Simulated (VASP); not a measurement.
Set up this calculation in VASP 6.6.1, as the native input.

| Item | Value |
| --- | --- |
| Task | relaxation of cell and atoms |
| Functional | PBE |
| Potentials or basis | VASP PAW PBE potentials, release 64 (Li_sv, Se) |
| Cutoff | 600 eV |
| k mesh | 12 × 12 × 6 |
| Occupations | gaussian, width 0.1 eV |
| Spin | no spin polarisation |
| Dipole correction | no |
| Further INCAR settings | ALGO = Normal; EDIFF = 1e-06; IBRION = 2; EDIFFG = -0.01; NSW = 100; ISIF = 3 |

The structure of LiSe3 lies in POSCAR:

```
LiSe3
1.0
    3.9644340633      0.0000000000      0.0000000000
   -1.9822170317      3.4333006104      0.0000000000
    0.0000000000      0.0000000000      7.4676524062
Li Se
1 3
Direct
    0.0000000000      0.0000000000      0.5000000000
    0.6666666667      0.3333333333      0.6742158393
    0.6666666667      0.3333333333      0.3257841607
    0.6666666667      0.3333333333      0.0000000000
```

The cell was generated, and may not be a known phase.

The input as run:

INCAR

```
SYSTEM = LiSe3
PREC = Accurate
ENCUT = 600
EDIFF = 1E-6
ISMEAR = 0
SIGMA = 0.1
LREAL = .False.
LASPH = .True.
NELM = 100
ALGO = Normal
ISIF = 3
LWAVE = .False.
LCHARG = .False.
GGA = PE
IBRION = 2
NSW = 100
EDIFFG = -0.01
```

KPOINTS

```
Automatic mesh
0
Gamma
  12 12 6
  0 0 0
```

Potentials or basis: VASP PAW PBE potentials, release 64 (Li_sv, Se).

Run with:

```sh
$ cat potpaw_PBE.64/Li_sv/POTCAR potpaw_PBE.64/Se/POTCAR > POTCAR
$ mpirun -np 1 vasp_std > vasp.out
```

Results of the run:

```
Relaxed volume                        : 25.41 Å³/atom
Relaxed cell                          : a = 3.964 Å, b = 3.964 Å, c = 7.470 Å, α = 90.00°, β = 90.00°, γ = 120.00°
Space group after relaxing (to 0.1 Å) : P-6m2 (No. 187)
Energy gained by relaxing             : 0.0 meV/atom
Ionic steps                           : 3
Pressure after relaxing               : 0.0 GPa
Band gap on the k mesh                : zero (an odd number of electrons rules out a gap without spin polarisation)
```

Caveat: the cutoff is under 1.25 times the usual one of these potentials, so pressure, stress and relaxed cells hold a basis-set (Pulay) error; an odd number of electrons without spin polarisation forces a metal; a magnetic or distorted state may lie lower.

Run time: 68 s on 1 thread of Intel(R) Xeon(R) 6975P-C (Granite Rapids), with other jobs on the host, peak memory 0.32 GiB.
